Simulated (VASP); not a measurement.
CuAg2Cl6, 9 atoms in the cell. The typed cell holds 9 atoms: a = 6.536 Å, b = 6.536 Å, c = 6.708 Å, α = 60.84°, β = 119.16°, γ = 120.00°. 

| Item | Value |
| --- | --- |
| Program | VASP 6.6.1 |
| Task | single point |
| Functional | PBE |
| Potentials or basis | VASP PAW PBE potentials, release 64 (Cu, Ag, Cl) |
| Cutoff | 520 eV |
| k mesh | 6 × 6 × 6 |
| Occupations | fermi-dirac, width 0.1 eV |
| Spin | no spin polarisation |
| Dipole correction | no |
| Further INCAR settings | ALGO = Normal; EDIFF = 1e-06; NBANDS = 48; ISYM = 0 |

Potentials or basis: VASP PAW PBE potentials, release 64 (Cu, Ag, Cl).

The run is started by

```console
$ cat potpaw_PBE.64/Cu/POTCAR potpaw_PBE.64/Ag/POTCAR potpaw_PBE.64/Cl/POTCAR > POTCAR
$ mpirun -np 2 vasp_std > vasp.out
```

Hardware: 2 MPI ranks on AMD EPYC 9R45 96-Core Processor (Zen 5) (shared host).

Question: Estimate the wall time of this run.

Answer: It took 14 min on 2 MPI ranks on AMD EPYC 9R45 96-Core Processor (Zen 5) (shared host), peak memory 0.96 GiB a rank. Counts: scf iterations 33, k points 112.
